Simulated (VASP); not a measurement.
# Zn (P6_3/mmc) in VASP: notebook

Runs on Zn. Level: r2SCAN. Tasks: single point.

Program: VASP 6.6.1. These are calculated values, not measurements. Logs are shortened: lines on timing, memory, paths and dates and some standing lists are left out, and cuts for length are marked.

### 1 The cell of the first run

The structure is hexagonal, space group P6_3/mmc (No. 194). The conventional cell has a = 2.542 Å, b = 2.542 Å, c = 9.491 Å, α = 90.00°, β = 90.00°, γ = 120.00°. Zn (site symmetry -3m) has 12 Zn at 2.54 to 2.79 Å within 3.4 Å. Zn (site symmetry -6m2) has 12 Zn at 2.54 to 2.79 Å within 3.4 Å.

### 2 Single point, r2SCAN (13.28 Å³/atom)

The input, POSCAR:

```
Zn
1.0
    2.5418625944      0.0000000000      0.0000000000
   -1.2709312972      2.2013175797      0.0000000000
    0.0000000000      0.0000000000      9.4913766378
Zn
4
Direct
    0.0000000000      0.0000000000      1.0000000000
    0.0000000000      1.0000000000      0.5000000000
    0.3333333333      0.6666666667      0.2500000000
    0.6666666667      0.3333333333      0.7500000000
```

The input, INCAR.step1:

```
SYSTEM = Zn
PREC = Accurate
ENCUT = 520
ISMEAR = -1
SIGMA = 0.1
LREAL = .FALSE.
LASPH = .TRUE.
NELM = 100
NBANDS = 32
GGA = PE
ALGO = Normal
EDIFF = 1E-4
LWAVE = .TRUE.
LCHARG = .FALSE.
```

The input, INCAR.step2:

```
SYSTEM = Zn
PREC = Accurate
ENCUT = 520
EDIFF = 1E-6
ISMEAR = -1
SIGMA = 0.1
LREAL = .FALSE.
LASPH = .TRUE.
NELM = 100
ALGO = Normal
ISIF = 2
LWAVE = .FALSE.
LCHARG = .FALSE.
METAGGA = R2SCAN
LMIXTAU = .TRUE.
NBANDS = 32
ISTART = 1
```

The input, KPOINTS:

```
Automatic mesh
0
G
  16 16 4
  0 0 0
```

Potentials or basis: VASP PAW PBE potentials, release 64 (Zn).

Launch:

```bash
$ cat potpaw_PBE.64/Zn/POTCAR > POTCAR
$ cp INCAR.step1 INCAR
$ mpirun -np 1 vasp_std > vasp.out
$ cp INCAR.step2 INCAR
$ mpirun -np 1 vasp_std > vasp.out
```

OUTCAR:

```text
SYSTEM = Zn
   PREC = Accurate
   ENCUT = 520
   EDIFF = 1E-6
   ISMEAR = -1
   LREAL = .FALSE.
   LASPH = .TRUE.
   NELM = 100
   ISIF = 2
   METAGGA = R2SCAN
   ISTART = 1

 ion  position               nearest neighbor table
   1  0.000  0.000  0.000-   3 2.79   4 2.79   4 2.79   3 2.79   4 2.79   3 2.79
   2  0.000  0.000  0.500-   3 2.79   4 2.79   4 2.79   3 2.79   4 2.79   3 2.79
   3  0.333  0.667  0.250-   1 2.79   2 2.79   1 2.79   2 2.79   1 2.79   2 2.79
   4  0.667  0.333  0.750-   1 2.79   2 2.79   1 2.79   2 2.79   1 2.79   2 2.79

  LATTYP: Found a hexagonal cell.
 ALAT       =     2.5418625944
 C/A-ratio  =     3.7340242776

  Lattice vectors:

 A1 = (   2.5418625944,   0.0000000000,   0.0000000000)
 A2 = (  -1.2709312972,   2.2013175797,   0.0000000000)
 A3 = (   0.0000000000,   0.0000000000,   9.4913766378)

Analysis of symmetry for initial positions (statically):
=====================================================================
 Subroutine PRICEL returns:
 Original cell was already a primitive cell.

 Routine SETGRP: Setting up the symmetry group for a
 hexagonal supercell.

 Subroutine GETGRP returns: Found 24 space group operations
 (whereof 12 operations were pure point group operations)
 out of a pool of 24 trial point group operations.

The static configuration has the point symmetry D_3d.
 The point group associated with its full space group is D_6h.

Analysis of symmetry for dynamics (positions and initial velocities):
=====================================================================
 Subroutine PRICEL returns:
 Original cell was already a primitive cell.

 Routine SETGRP: Setting up the symmetry group for a
 hexagonal supercell.

 Subroutine GETGRP returns: Found 24 space group operations
 (whereof 12 operations were pure point group operations)
 out of a pool of 24 trial point group operations.

The dynamic configuration has the point symmetry D_3d.
 The point group associated with its full space group is D_6h.

 Subroutine INISYM returns: Found 24 space group operations
 (whereof 12 operations are pure point group operations),
 and found     1 'primitive' translations

----------------------------------------------------------------------------------------

                                     Primitive cell

  volume of cell :      53.1085

  direct lattice vectors                    reciprocal lattice vectors
     2.541862594  0.000000000  0.000000000     0.393412296  0.227136695  0.000000000
    -1.270931297  2.201317580  0.000000000     0.000000000  0.454273390  0.000000000
     0.000000000  0.000000000  9.491376638     0.000000000  0.000000000  0.105358794

  length of vectors
     2.541862594  2.541862594  9.491376638     0.454273390  0.454273390  0.105358794

  position of ions in fractional coordinates (direct lattice)
     0.000000000  0.000000000  0.000000000
     0.000000000  0.000000000  0.500000000
     0.333333333  0.666666667  0.250000000
     0.666666667  0.333333333  0.750000000

  ion indices of the primitive-cell ions
   primitive index   ion index
                 1           1
                 2           2
                 3           3
                 4           4

----------------------------------------------------------------------------------------

 KPOINTS: Automatic mesh

Automatic generation of k-mesh.
 Grid dimensions read from file:
 generate k-points for:   16   16    4

 Generating k-lattice:

  Cartesian coordinates                     Fractional coordinates (reciprocal lattice)
     0.024588269  0.014196043  0.000000000     0.062500000  0.000000000  0.000000000
     0.000000000  0.028392087  0.000000000     0.000000000  0.062500000  0.000000000
     0.000000000  0.000000000  0.026339699     0.000000000  0.000000000  0.250000000

  Length of vectors
     0.028392087  0.028392087  0.026339699

  Shift w.r.t. Gamma in fractional coordinates (k-lattice)
     0.000000000  0.000000000  0.000000000

 Subroutine IBZKPT returns following result:
 ===========================================

 Found     90 irreducible k-points:

 Following reciprocal coordinates:
            Coordinates               Weight
  0.000000  0.000000  0.000000      1.000000
  0.062500  0.000000  0.000000      6.000000
  0.125000  0.000000  0.000000      6.000000
  0.187500  0.000000  0.000000      6.000000
  0.250000  0.000000  0.000000      6.000000
  0.312500  0.000000  0.000000      6.000000
[... 16 lines left out ...]
  0.187500  0.187500  0.000000      6.000000
  0.250000  0.187500  0.000000     12.000000
 [... further k-points ...]
   k-points           NKPTS =     90   k-points in BZ     NKDIM =     90   number of bands    NBANDS=     32
   number of dos      NEDOS =    301   number of ions     NIONS =      4
   total plane-waves  NPLWV =  28800
   dimension x,y,z NGX =    20 NGY =   20 NGZ =   72
   dimension x,y,z NGXF=    40 NGYF=   40 NGZF=  144
   ions per type =               4
   NGX,Y,Z   is equivalent  to a cutoff of  13.08, 13.08, 12.61 a.u.
   NGXF,Y,Z  is equivalent  to a cutoff of  26.16, 26.16, 25.22 a.u.
 SYSTEM =  Zn
   PREC   = accura    normal or accurate (medium, high low for compatibility)
   ISTART =      1    job   : 0-new  1-cont  2-samecut
   ICHARG =      0    charge: 1-file 2-atom 10-const
   ISPIN  =      1    spin polarized calculation?
   LNONCOLLINEAR =      F non collinear calculations
   LSORBIT =      F    spin-orbit coupling
   LASPH  =      T    aspherical Exc in radial PAW
   ENCUT  =  520.0 eV  38.22 Ry    6.18 a.u.   4.73  4.73 17.65*2*pi/ulx,y,z
   NELM   =    100;   NELMIN=  2; NELMDL=  0     # of ELM steps
   EDIFF  = 0.1E-05   stopping-criterion for ELM
   LREAL  =      F    real-space projection
   EDIFFG = 0.1E-04   stopping-criterion for IOM
   NSW    =      0    number of steps for IOM
   IBRION =     -1    ionic relax: 0-MD 1-quasi-New 2-CG
   NFREE  =      0    steps in history (QN), initial steepest desc. (CG)
   ISIF   =      2    stress and relaxation
   ISYM   =      2    0-nonsym 1-usesym 2-fastsym
   POTIM  = 0.5000    time-step for ionic-motion
   TEBEG  =    0.0;   TEEND  =   0.0 temperature during run
   PSTRESS=    0.0 pullay stress
   NELECT =      48.0000    total number of electrons
   NUPDOWN=      -1.0000    fix difference up-down
   EMIN   =  10.00;   EMAX   =-10.00  energy-range for DOS
   EFERMI =   0.00;   METHOD = LEGACY
   ISMEAR =    -1;   SIGMA  =   0.10  broadening in eV -4-tet -1-fermi 0-gaus
   EFERMI_NEDOS =   21; number of points for ismear=-14 and -15
   IALGO  =     38    algorithm
   IMIX   =      4    mixing-type and parameters
     AMIX     =   0.40;   BMIX     =  1.00
     AMIX_MAG =   1.60;   BMIX_MAG =  1.00
  volume/ion in A,a.u.               =      13.28        89.60
  Fermi-wavevector in a.u.,A,eV,Ry     =   1.582829  2.991113 34.087311  2.505347
  Thomas-Fermi vector in A             =   2.682692
   LORBIT       =      0    0 simple, 1 ext, 2 COOP (PROOUT), +10 PAW based schemes
   METAGGA = R2SCAN    functional components
   LHFCALC =     F    Hartree Fock is set to
   AEXX    =    0.0000 exact exchange contribution
   IVDW    =     0    specifies the selected vdW correction
   LEPSILON=     F    determine dielectric tensor
   LRPA    =     F    only Hartree local field effects (RPA)
 non-spin polarized calculation
  energy-cutoff  :      520.00
  volume of cell :       53.11
 maximum number of plane-waves:      1451
 NGX is ok and might be reduce to    20

 number of electron      48.0000026 magnetization

 Free energy of the ion-electron system (eV)
  ---------------------------------------------------
  ext. energy  EPLUGINS =         0.00000000
  ---------------------------------------------------
  free energy    TOTEN  =       -35.45220728 eV

  energy without entropy =      -35.43651481  energy(sigma->0) =      -35.44436105

 E-fermi :   4.0095     XC(G=0): -13.4765

 val. band max:        4.0024242841   @ k =   0.3750   0.2500   0.0000
 cond. band min:       4.0158634522   @ k =   0.3750   0.0625   0.0000
 fundamental gap:      0.0134391681
 Fermi energy:         4.0095004243

 k-point     1 :       0.0000    0.0000    0.0000
  band No.  band energies     occupation
      1      -8.0369      2.00000
      2      -6.5307      2.00000
      3      -6.5230      2.00000
      4      -5.6749      2.00000
      5      -4.6957      2.00000
      6      -4.4566      2.00000
[... 24 lines left out ...]
     31      24.6455      0.00000
     32      25.2338      0.00000

 k-point     2 :       0.0625    0.0000    0.0000
  band No.  band energies     occupation
      1      -7.9029      2.00000
      2      -6.4128      2.00000
      3      -6.4052      2.00000
      4      -5.6088      2.00000
      5      -4.6765      2.00000
      6      -4.4924      2.00000
[... 24 lines left out ...]
     31      23.1405      0.00000
     32      23.4932      0.00000

 k-point     3 :       0.1250    0.0000    0.0000
  band No.  band energies     occupation
      1      -7.5075      2.00000
      2      -6.0789      2.00000
      3      -6.0718      2.00000
      4      -5.4310      2.00000
      5      -4.6296      2.00000
      6      -4.5909      2.00000
[... 24 lines left out ...]
     31      20.1982      0.00000
     32      21.3648      0.00000

 k-point     4 :       0.1875    0.0000    0.0000
  band No.  band energies     occupation
      1      -6.8778      2.00000
      2      -5.6208      2.00000
      3      -5.6155      2.00000
      4      -5.2137      2.00000
      5      -4.6967      2.00000
      6      -4.6577      2.00000
[... 24 lines left out ...]
     31      19.7719      0.00000
     32      20.7487      0.00000

 k-point     5 :       0.2500    0.0000    0.0000
  band No.  band energies     occupation
      1      -6.1097      2.00000
      2      -5.3015      2.00000
      3      -5.2976      2.00000
      4      -5.0909      2.00000
      5      -4.7710      2.00000
      6      -4.7654      2.00000
[... 584 lines left out ...]
     31      12.1498      0.00000
     32      13.9213      0.00000

 k-point    22 :       0.4375    0.1250    0.0000
  band No.  band energies     occupation
      1      -5.2560      2.00000
      2      -5.2465      2.00000
      3      -5.2193      2.00000
      4      -5.0961      2.00000
      5      -5.0068      2.00000
      6      -4.8174      2.00000
[... 24 lines left out ...]
     31      12.0029      0.00000
     32      13.8232      0.00000

 k-point    23 :       0.1875    0.1875    0.0000
  band No.  band energies     occupation
      1      -5.1289      2.00000
      2      -4.9741      2.00000
      3      -4.9481      2.00000
      4      -4.8134      2.00000
      5      -4.8114      2.00000
      6      -4.8053      2.00000
[... 24 lines left out ...]
     31      12.9221      0.00000
     32      13.2197      0.00000

 k-point    24 :       0.2500    0.1875    0.0000
  band No.  band energies     occupation
      1      -5.0151      2.00000
      2      -4.9877      2.00000
      3      -4.9208      2.00000
      4      -4.8440      2.00000
      5      -4.7954      2.00000
      6      -4.7645      2.00000
[... 24 lines left out ...]
     31      12.2339      0.00000
     32      13.4955      0.00000

 [... further k-points ...]

------------------------ aborting loop because EDIFF is reached ----------------------------------------

  FORCE on cell =-STRESS in cart. coord.  units (eV):
  Direction    XX          YY          ZZ          XY          YZ          ZX
  --------------------------------------------------------------------------------------
  -------------------------------------------------------------------------------------
  Total        3.8399702      3.8399702      2.1131820      0.0000000     -0.0000000      0.0000000
  in kB      115.8442446    115.8442446     63.7504876      0.0000000     -0.0000000      0.0000000
  external PRESSURE =      98.4796589 kB  Pullay stress =       0.0000000 kB

 VOLUME and BASIS-vectors are now :
 -----------------------------------------------------------------------------
  energy-cutoff  :      520.00
  volume of cell :       53.11
      direct lattice vectors                 reciprocal lattice vectors
     2.541862594  0.000000000  0.000000000     0.393412296  0.227136695  0.000000000
    -1.270931297  2.201317580  0.000000000     0.000000000  0.454273390  0.000000000
     0.000000000  0.000000000  9.491376638     0.000000000  0.000000000  0.105358794

 POSITION                                       TOTAL-FORCE (eV/Angst)
 -----------------------------------------------------------------------------------
      0.00000      0.00000      0.00000         0.000000      0.000000     -0.000000
      0.00000      0.00000      4.74569         0.000000      0.000000     -0.000000
     -0.00000      1.46755      2.37284        -0.000000     -0.000000      0.000000
      1.27093      0.73377      7.11853         0.000000      0.000000      0.000000
 -----------------------------------------------------------------------------------
    total drift:                                0.000000     -0.000000      0.000000

  FREE ENERGIE OF THE ION-ELECTRON SYSTEM (eV)
  ---------------------------------------------------
  free  energy   TOTEN  =       -35.4522072848 eV

  energy  without entropy=      -35.4365148093  energy(sigma->0) =      -35.44436105
```

Wall time 4.5 min (1 thread of Intel Xeon 6975P-C (Granite Rapids), shared host); peak memory 0.24 GiB.

Results:

```
Free energy            : -35.4522 eV
Pressure               : 9.8 GPa
Band gap on the k mesh : zero (bands 24 and 25 overlap by 4.51 eV)
```

Stress tensor (GPa, compression positive):
```
11.58  0.00  0.00
 0.00 11.58  0.00
 0.00  0.00  6.38
```

Caveat: the stress differs along the axes, from 6 to 12 GPa; the PAW data sets were made with another functional, which shifts forces and pressure a little.

### 3 Single point, r2SCAN (13.85 Å³/atom)

This run uses another cell than the first one, of 13.85 Å³/atom.

The input, POSCAR:

```
Zn
1.0
    2.5781798238      0.0000000000      0.0000000000
   -1.2890899119      2.2327692229      0.0000000000
    0.0000000000      0.0000000000      9.6269860542
Zn
4
Direct
    0.0000000000      0.0000000000      1.0000000000
    0.0000000000      1.0000000000      0.5000000000
    0.3333333333      0.6666666667      0.2500000000
    0.6666666667      0.3333333333      0.7500000000
```

The input, INCAR.step1:

```
  PREC = Accurate
  ENCUT = 520
  ISMEAR = -1
  SIGMA = 0.1
  LREAL = False
  LASPH = True
  NELM = 80
  NBANDS = 32
  GGA = PE
  ALGO = Normal
  EDIFF = 1E-4
  LWAVE = True
  LCHARG = False
```

The input, INCAR.step2:

```
  PREC = Accurate
  ENCUT = 520
  EDIFF = 1E-6
  ISMEAR = -1
  SIGMA = 0.1
  LREAL = False
  LASPH = True
  NELM = 80
  ALGO = Normal
  ISIF = 2
  LWAVE = False
  LCHARG = False
  METAGGA = R2SCAN
  LMIXTAU = True
  NBANDS = 32
  ISTART = 1
```

The input, KPOINTS:

```
regular mesh
0
Gamma
  16 16 4
```

Potentials or basis: VASP PAW PBE potentials, release 64 (Zn).

Launch:

```bash
$ cat potpaw_PBE.64/Zn/POTCAR > POTCAR
$ cp INCAR.step1 INCAR
$ mpirun -np 1 vasp_std > vasp.out
$ cp INCAR.step2 INCAR
$ mpirun -np 1 vasp_std > vasp.out
```

Wall time 4.2 min (1 thread of Intel Xeon 6975P-C (Granite Rapids), shared host); peak memory 0.25 GiB.

The run converged. Its results:

```yaml
Free_energy: -35.5525 eV
Pressure: 4.6 GPa
Band_gap_on_the_k_mesh: zero (bands 24 and 25 overlap by 4.50 eV)
```

Stress tensor (GPa, compression positive):
```
5.44 0.00 0.00
0.00 5.44 0.00
0.00 0.00 2.84
```

Levels at points of the mesh, in eV from the Fermi level:
| k point | band 21 | band 22 | band 23 | band 24 | band 25 | band 26 | band 27 | band 28 |
| --- | --- | --- | --- | --- | --- | --- | --- | --- |
| (0.00, 0.00, 0.00) | -7.67 | -7.55 | -7.55 | -4.35 | -3.12 | 5.02 | 5.02 | 15.05 |
| (0.50, 0.00, 0.00) | -3.27 | -2.68 | -2.29 | -1.85 | 0.24 | 0.36 | 3.53 | 4.37 |
| (0.00, 0.00, 0.50) | -7.59 | -7.59 | -6.79 | -6.79 | 0.28 | 0.28 | 10.44 | 10.44 |
| (0.50, 0.00, 0.50) | -3.02 | -3.02 | -2.11 | -2.11 | 0.93 | 0.93 | 2.31 | 2.31 |

Caveat: the cell stands under pressure; the PAW data sets were made with another functional, which shifts forces and pressure a little.

The gap in the log of VASP goes by the Fermi energy; the results here count the filled bands.